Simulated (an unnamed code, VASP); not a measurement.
## One calculation of Mo, two programs

```xyz
4
Lattice="-2.7488 0.0000 0.0000 -1.3744 -2.3805 0.0000 0.0000 0.0000 14.6356" Properties=species:S:1:pos:R:3 pbc="T T T"
Mo   -1.3744   -2.3805    8.8687
Mo   -1.3744   -2.3805    1.2670
Mo   -1.3744   -2.3805    3.8009
Mo   -1.3744   -2.3805    6.3348
```

Alike in both runs: task single point; functional r2SCAN; k mesh 24 × 24 × 6; occupations gaussian, width 0.15 eV; no spin polarisation.

```csv
,VASP,unnamed code
version,VASP 6.6.1,unnamed code
potentials or method,"VASP PAW PBE potentials, release 64 (Mo_sv)","scalar-relativistic, plane waves, PAW"
plane-wave cutoff (eV),520,500
valence electrons in the cell,56,56
```

VASP gave:

| Property | Result |
| --- | --- |
| gap on the k mesh at the Fermi level (eV) | none |
| rms of the force components (eV/Å) | 0.317 |

Task: Which values does the unnamed code return?

Result: gap on the k mesh at the Fermi level (eV): none; rms of the force components (eV/Å): 0.323.

VASP's potentials were made for PBE, not for r2SCAN. Atom by atom the forces differ by 0.019 eV/Å (rms over components). A gap of «none» marks a metal or a gap that the smearing closes. With one functional, cell and mesh, what is left measures potentials, basis and numerics.

Cost of the runs:

- unnamed code: 59 s of wall time on 2 threads of an Arm Neoverse V1, started by `dft run input.yaml --threads 2 --pin off --max-ram 5120MiB --backend cpu --events-out ev --progress --plain --runs-dir out`.

Each run was timed once on a host shared with other jobs, which can slow it. A run may also have computed things that aren't shown. The unnamed code was a development build. These times show the scale of the cost.
